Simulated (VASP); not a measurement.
# Ge (Fd-3m) in VASP: single point with PBE+D3(BJ)

Aim: the single point of Ge with PBE+D3(BJ).

Program: VASP 6.6.1. These are calculated values, not measurements. Logs are shortened: lines on timing, memory, paths and dates and some standing lists are left out, and cuts for length are marked.

## (1) The cell of the first run

Symmetry: Fd-3m, No. 227, cubic system. The conventional cell has a = 5.700 Å, b = 5.700 Å, c = 5.700 Å, α = 90.00°, β = 90.00°, γ = 90.00°. Ge (site symmetry -43m) has 4 Ge at 2.47 Å within 3.3 Å.

## (2) Single point, PBE+D3(BJ)

POSCAR reads:

```
Ge
1.0
    0.0000000000      2.8500629891      2.8500629891
    2.8500629891      0.0000000000      2.8500629891
    2.8500629891      2.8500629891      0.0000000000
Ge
2
Direct
    0.0000000000      0.0000000000      0.0000000000
    0.2500000000      0.2500000000      0.2500000000
```

INCAR.step1 reads:

```
PREC = Accurate ; ENCUT = 410
EDIFF = 1E-6 ; ISMEAR = 0
SIGMA = 0.1 ; LREAL = F
LASPH = T ; NELM = 120
ALGO = Normal ; ISIF = 2
LWAVE = F ; LCHARG = T
GGA = PE ; IVDW = 12
NBANDS = 21 ; GGA_COMPAT = F
NEDOS = 2001 ; LORBIT = 11
```

KPOINTS.step1 reads:

```
regular mesh
0
Gamma
  12 12 12
```

INCAR.step2 reads:

```
PREC = Accurate ; ENCUT = 410
EDIFF = 1E-6 ; ISMEAR = -5
SIGMA = 0.1 ; LREAL = F
LASPH = T ; NELM = 120
ALGO = Normal ; ISIF = 2
LWAVE = F ; LCHARG = F
GGA = PE ; IVDW = 12
LORBIT = 11 ; NEDOS = 1001
ICHARG = 11 ; GGA_COMPAT = F
```

KPOINTS.step2 reads:

```
regular mesh
0
Gamma
  18 18 18
```

Potentials or basis: VASP PAW PBE potentials, release 64 (Ge_d).

On the command line:

```console
> cat potpaw_PBE.64/Ge_d/POTCAR > POTCAR
> cp INCAR.step1 INCAR
> cp KPOINTS.step1 KPOINTS
> mpirun -np 1 vasp_std > vasp.out
> cp INCAR.step2 INCAR
> cp KPOINTS.step2 KPOINTS
> mpirun -np 1 vasp_std > vasp.out
```

OUTCAR:

```text
PREC = Accurate
   ENCUT = 410
   EDIFF = 1E-6
   ISMEAR = -5
   LREAL = F
   LASPH = T
   NELM = 120
   ISIF = 2
   GGA = PE
   IVDW = 12
   LORBIT = 11
   ICHARG = 11
 IVDW          = 12

 ion  position               nearest neighbor table
   1  0.000  0.000  0.000-   2 2.47   2 2.47   2 2.47   2 2.47
   2  0.250  0.250  0.250-   1 2.47   1 2.47   1 2.47   1 2.47

  LATTYP: Found a face centered cubic cell.
 ALAT       =     5.7001259782

  Lattice vectors:

 A1 = (   0.0000000000,   2.8500629891,   2.8500629891)
 A2 = (   2.8500629891,   0.0000000000,   2.8500629891)
 A3 = (   2.8500629891,   2.8500629891,   0.0000000000)

Analysis of symmetry for initial positions (statically):
=====================================================================
 Subroutine PRICEL returns:
 Original cell was already a primitive cell.

 Routine SETGRP: Setting up the symmetry group for a
 face centered cubic supercell.

 Subroutine GETGRP returns: Found 48 space group operations
 (whereof 24 operations were pure point group operations)
 out of a pool of 48 trial point group operations.

The static configuration has the point symmetry T_d .
 The point group associated with its full space group is O_h .

Analysis of symmetry for dynamics (positions and initial velocities):
=====================================================================
 Subroutine PRICEL returns:
 Original cell was already a primitive cell.

 Routine SETGRP: Setting up the symmetry group for a
 face centered cubic supercell.

 Subroutine GETGRP returns: Found 48 space group operations
 (whereof 24 operations were pure point group operations)
 out of a pool of 48 trial point group operations.

The dynamic configuration has the point symmetry T_d .
 The point group associated with its full space group is O_h .

 Subroutine INISYM returns: Found 48 space group operations
 (whereof 24 operations are pure point group operations),
 and found     1 'primitive' translations

----------------------------------------------------------------------------------------

                                     Primitive cell

  volume of cell :      46.3013

  direct lattice vectors                    reciprocal lattice vectors
     0.000000000  2.850062989  2.850062989    -0.175434719  0.175434719  0.175434719
     2.850062989  0.000000000  2.850062989     0.175434719 -0.175434719  0.175434719
     2.850062989  2.850062989  0.000000000     0.175434719  0.175434719 -0.175434719

  length of vectors
     4.030597733  4.030597733  4.030597733     0.303861847  0.303861847  0.303861847

  position of ions in fractional coordinates (direct lattice)
     0.000000000  0.000000000  0.000000000
     0.250000000  0.250000000  0.250000000

  ion indices of the primitive-cell ions
   primitive index   ion index
                 1           1
                 2           2

----------------------------------------------------------------------------------------

 KPOINTS: regular mesh

Automatic generation of k-mesh.
 Grid dimensions read from file:
 generate k-points for:   18   18   18

 Generating k-lattice:

  Cartesian coordinates                     Fractional coordinates (reciprocal lattice)
    -0.009746373  0.009746373  0.009746373     0.055555556  0.000000000  0.000000000
     0.009746373 -0.009746373  0.009746373     0.000000000  0.055555556  0.000000000
     0.009746373  0.009746373 -0.009746373     0.000000000  0.000000000  0.055555556

  Length of vectors
     0.016881214  0.016881214  0.016881214

  Shift w.r.t. Gamma in fractional coordinates (k-lattice)
     0.000000000  0.000000000  0.000000000

 TETIRR: Found    806 inequivalent tetrahedra from    34992

 Subroutine IBZKPT returns following result:
 ===========================================

 Found    195 irreducible k-points:

 Following reciprocal coordinates:
            Coordinates               Weight
  0.000000  0.000000  0.000000      1.000000
  0.055556  0.000000  0.000000      8.000000
  0.111111  0.000000  0.000000      8.000000
  0.166667  0.000000  0.000000      8.000000
  0.222222  0.000000  0.000000      8.000000
  0.277778  0.000000  0.000000      8.000000
[... 16 lines left out ...]
 -0.277778  0.055556  0.000000     24.000000
 -0.222222  0.055556  0.000000     24.000000
 [... further k-points ...]
   k-points           NKPTS =    195   k-points in BZ     NKDIM =    195   number of bands    NBANDS=     18
   number of dos      NEDOS =   1001   number of ions     NIONS =      2
   total plane-waves  NPLWV =  21952
   dimension x,y,z NGX =    28 NGY =   28 NGZ =   28
   dimension x,y,z NGXF=    56 NGYF=   56 NGZF=   56
   ions per type =               2
   NGX,Y,Z   is equivalent  to a cutoff of  11.55, 11.55, 11.55 a.u.
   NGXF,Y,Z  is equivalent  to a cutoff of  23.10, 23.10, 23.10 a.u.
 SYSTEM =  unknown system
   PREC   = accura    normal or accurate (medium, high low for compatibility)
   ISTART =      0    job   : 0-new  1-cont  2-samecut
   ICHARG =     11    charge: 1-file 2-atom 10-const
   ISPIN  =      1    spin polarized calculation?
   LNONCOLLINEAR =      F non collinear calculations
   LSORBIT =      F    spin-orbit coupling
   LASPH  =      T    aspherical Exc in radial PAW
   ENCUT  =  410.0 eV  30.13 Ry    5.49 a.u.   6.65  6.65  6.65*2*pi/ulx,y,z
   NELM   =    120;   NELMIN=  2; NELMDL=  0     # of ELM steps
   EDIFF  = 0.1E-05   stopping-criterion for ELM
   LREAL  =      F    real-space projection
   EDIFFG = 0.1E-04   stopping-criterion for IOM
   NSW    =      0    number of steps for IOM
   IBRION =     -1    ionic relax: 0-MD 1-quasi-New 2-CG
   NFREE  =      0    steps in history (QN), initial steepest desc. (CG)
   ISIF   =      2    stress and relaxation
   ISYM   =      2    0-nonsym 1-usesym 2-fastsym
   POTIM  = 0.5000    time-step for ionic-motion
   TEBEG  =    0.0;   TEEND  =   0.0 temperature during run
   PSTRESS=    0.0 pullay stress
   NELECT =      28.0000    total number of electrons
   NUPDOWN=      -1.0000    fix difference up-down
   EMIN   =  10.00;   EMAX   =-10.00  energy-range for DOS
   EFERMI =   0.00;   METHOD = LEGACY
   ISMEAR =    -5;   SIGMA  =   0.10  broadening in eV -4-tet -1-fermi 0-gaus
   EFERMI_NEDOS =   21; number of points for ismear=-14 and -15
   IALGO  =     38    algorithm
   IMIX   =      4    mixing-type and parameters
     AMIX     =   0.40;   BMIX     =  1.00
     AMIX_MAG =   1.60;   BMIX_MAG =  1.00
  volume/ion in A,a.u.               =      23.15       156.23
  Fermi-wavevector in a.u.,A,eV,Ry     =   1.384405  2.616145 26.076603  1.916576
  Thomas-Fermi vector in A             =   2.508912
   LORBIT       =     11    0 simple, 1 ext, 2 COOP (PROOUT), +10 PAW based schemes
   GGA     = PE    functional components
   LHFCALC =     F    Hartree Fock is set to
   AEXX    =    0.0000 exact exchange contribution
   IVDW    =    12    specifies the selected vdW correction
   LEPSILON=     F    determine dielectric tensor
   LRPA    =     F    only Hartree local field effects (RPA)
 non-spin polarized calculation
 Fermi weights with tetrahedron method with Bloechl corrections
  energy-cutoff  :      410.00
  volume of cell :       46.30
 maximum number of plane-waves:       895

 number of electron      27.9999974 magnetization

 Free energy of the ion-electron system (eV)
  ---------------------------------------------------
  ext. energy  EPLUGINS =         0.00000000
  ---------------------------------------------------
  free energy    TOTEN  =        -9.02919639 eV

  energy without entropy =       -9.02919639  energy(sigma->0) =       -9.02919639

 E-fermi :   4.7734     XC(G=0):  -9.8191

 val. band max:        4.7720635676   @ k =   0.0000   0.0000   0.0000
 cond. band min:       4.7720651713   @ k =   0.0000   0.0000   0.0000
 fundamental gap:      0.0000016038
 Fermi energy:         4.7734125036

 k-point     1 :       0.0000    0.0000    0.0000
  band No.  band energies     occupation
      1     -20.0045      2.00000
      2     -20.0045      2.00000
      3     -20.0045      2.00000
      4     -19.9697      2.00000
      5     -19.9697      2.00000
      6     -19.7717      2.00000
[... 10 lines left out ...]
     17       7.3209      0.00000
     18       7.3209      0.00000

 k-point     2 :       0.0556    0.0000    0.0000
  band No.  band energies     occupation
      1     -20.0063      2.00000
      2     -20.0063      2.00000
      3     -20.0038      2.00000
      4     -19.9671      2.00000
      5     -19.9671      2.00000
      6     -19.7751      2.00000
[... 10 lines left out ...]
     17       7.4225      0.00000
     18       7.4695      0.00000

 k-point     3 :       0.1111    0.0000    0.0000
  band No.  band energies     occupation
      1     -20.0106      2.00000
      2     -20.0106      2.00000
      3     -20.0024      2.00000
      4     -19.9609      2.00000
      5     -19.9609      2.00000
      6     -19.7813      2.00000
[... 10 lines left out ...]
     17       7.6799      0.00000
     18       8.0070      0.00000

 k-point     4 :       0.1667    0.0000    0.0000
  band No.  band energies     occupation
      1     -20.0154      2.00000
      2     -20.0154      2.00000
      3     -20.0003      2.00000
      4     -19.9534      2.00000
      5     -19.9534      2.00000
      6     -19.7877      2.00000
[... 375 lines left out ...]
      4     -19.9360      2.00000
      5     -19.9289      2.00000
      6     -19.8084      2.00000
[... 10 lines left out ...]
     17       8.6326      0.00000
     18      11.7017      0.00000

 k-point    23 :      -0.2778    0.0556    0.0000
  band No.  band energies     occupation
      1     -20.0264      2.00000
      2     -20.0235      2.00000
      3     -19.9916      2.00000
      4     -19.9405      2.00000
      5     -19.9328      2.00000
      6     -19.8064      2.00000
[... 10 lines left out ...]
     17       8.6348      0.00000
     18      10.9253      0.00000

 k-point    24 :      -0.2222    0.0556    0.0000
  band No.  band energies     occupation
      1     -20.0237      2.00000
      2     -20.0198      2.00000
      3     -19.9955      2.00000
      4     -19.9462      2.00000
      5     -19.9387      2.00000
      6     -19.8025      2.00000
[... 10 lines left out ...]
     17       8.4945      0.00000
     18      10.0944      0.00000

 [... further k-points ...]

------------------------ aborting loop because EDIFF is reached ----------------------------------------

 Edisp (eV)   -0.58077

 E8    (eV) :    -0.2602

  FORCE on cell =-STRESS in cart. coord.  units (eV):
  Direction    XX          YY          ZZ          XY          YZ          ZX
  --------------------------------------------------------------------------------------
  -------------------------------------------------------------------------------------
  Total      -0.20489    -0.20489    -0.20489     0.00000     0.00000    -0.00000
  in kB      -7.09000    -7.09000    -7.09000     0.00000     0.00000    -0.00000
  external pressure =       -7.09 kB  Pullay stress =        0.00 kB

 VOLUME and BASIS-vectors are now :
 -----------------------------------------------------------------------------
  energy-cutoff  :      410.00
  volume of cell :       46.30
      direct lattice vectors                 reciprocal lattice vectors
     0.000000000  2.850062989  2.850062989    -0.175434719  0.175434719  0.175434719
     2.850062989  0.000000000  2.850062989     0.175434719 -0.175434719  0.175434719
     2.850062989  2.850062989  0.000000000     0.175434719  0.175434719 -0.175434719

 POSITION                                       TOTAL-FORCE (eV/Angst)
 -----------------------------------------------------------------------------------
      0.00000      0.00000      0.00000         0.000000      0.000000      0.000000
      1.42503      1.42503      1.42503        -0.000000     -0.000000     -0.000000
 -----------------------------------------------------------------------------------
    total drift:                                0.000000      0.000000      0.000000

  FREE ENERGIE OF THE ION-ELECTRON SYSTEM (eV)
  ---------------------------------------------------
  free  energy   TOTEN  =        -9.6099673740 eV

  energy  without entropy=       -9.6099673740  energy(sigma->0) =       -9.60996737

 total charge

# of ion       s       p       d       tot
------------------------------------------
    1        1.133   1.241  10.020  12.394
    2        1.133   1.241  10.020  12.394
--------------------------------------------------
tot          2.265   2.483  20.040  24.788
```

Run time: 86 s. Hardware: 1 thread of Intel Xeon 8481C, shared host; peak memory 0.23 GiB.

What came out:

```
Valence electrons inside the program's atomic spheres : Ge 12.39
Dispersion energy per atom                            : -0.290 eV
```
